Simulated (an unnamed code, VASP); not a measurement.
**Two plane-wave programs on Cd2SeO**

Contents of POSCAR:

```
Cd2SeO
1.0
    3.7675855484      0.0000000000      0.0000000000
    0.0000000000      3.7675855484      0.0000000000
    0.0000000000      0.0000000000      5.1616932956
O Cd Se
1 2 1
Direct
    0.0000000000      0.0000000000      0.0000000000
    0.0000000000      0.0000000000      0.5000000000
    0.5000000000      0.5000000000      0.0000000000
    0.5000000000      0.5000000000      0.5000000000
```

Contents of INCAR.step1:

```
  PREC = Accurate
  ENCUT = 520
  ISMEAR = -1
  SIGMA = 0.02
  LREAL = F
  LASPH = T
  NELM = 100
  NBANDS = 26
  GGA = PE
  ALGO = Normal
  EDIFF = 1E-4
  LWAVE = T
  LCHARG = F
```

File INCAR.step2:

```
  PREC = Accurate
  ENCUT = 520
  EDIFF = 1E-6
  ISMEAR = -1
  SIGMA = 0.02
  LREAL = F
  LASPH = T
  NELM = 100
  ALGO = Normal
  ISIF = 2
  LWAVE = F
  LCHARG = F
  METAGGA = R2SCAN
  LMIXTAU = T
  NBANDS = 26
  ISTART = 1
```

Contents of KPOINTS:

```
Automatic mesh
0
Gamma
  8 8 6
```

Input for the unnamed code:

```yaml
crystal:
  lattice:
    - [3.7675855484, 0.0, 0.0]
    - [0.0, 3.7675855484, 0.0]
    - [0.0, 0.0, 5.1616932956]
  atoms:
    - { symbol: O, position: [0.0, 0.0, 0.0] }
    - { symbol: Cd, position: [0.0, 0.0, 0.5] }
    - { symbol: Se, position: [0.5, 0.5, 0.5] }
    - { symbol: Cd, position: [0.5, 0.5, 0.0] }
kpoints:
  mp_grid: { grid: [8, 8, 6] }
  band_path:
    path:
      - [0.0, 0.0, 0.0]
      - [0.0, 0.5, 0.0]
      - [0.5, 0.5, 0.0]
      - [0.0, 0.0, 0.5]
      - [0.0, 0.5, 0.5]
      - [0.5, 0.5, 0.5]
    npoints: 1
hamiltonian:
  xc: r2scan
scf:
  occupations: { method: fermi_dirac, width: 0.02 }
  n_extra_bands: 5
output:
  forces: true
  stress: true
  eigenvalues: true
```

Alike in both runs: task single point; functional r2SCAN; k mesh 8 × 8 × 6; occupations fermi-dirac, width 0.02 eV; no spin polarisation.

|  | VASP | unnamed code |
| --- | --- | --- |
| version | VASP 6.6.1 | unnamed code |
| potentials or method | VASP PAW PBE potentials, release 64 (O, Cd, Se) | plane waves, PAW |
| plane-wave cutoff (eV) | 520 | 500 |
| valence electrons in the cell | 36 | 62 |

The unnamed code gave:

| Quantity | Value |
| --- | --- |
| pressure (GPa) | 0.0 |

Which values does VASP return?

Pressure (GPa): 0.7.

VASP's potentials were made for PBE, not for r2SCAN. VASP's potentials hold 36 valence electrons a cell and the unnamed code's 62, so a difference there can come from the potentials and not from the codes.

How long it took:

- unnamed code: 13 s of wall time on 2 threads of an Arm Neoverse V1, started by `dft run input.yaml --threads 2 --pin off --max-ram 2764MiB --backend cpu --events-out ev --progress --plain --runs-dir out`.

Each time is that of a single run on a shared host, so it is rough. A run may also have computed things that aren't shown. The unnamed code was a development build.
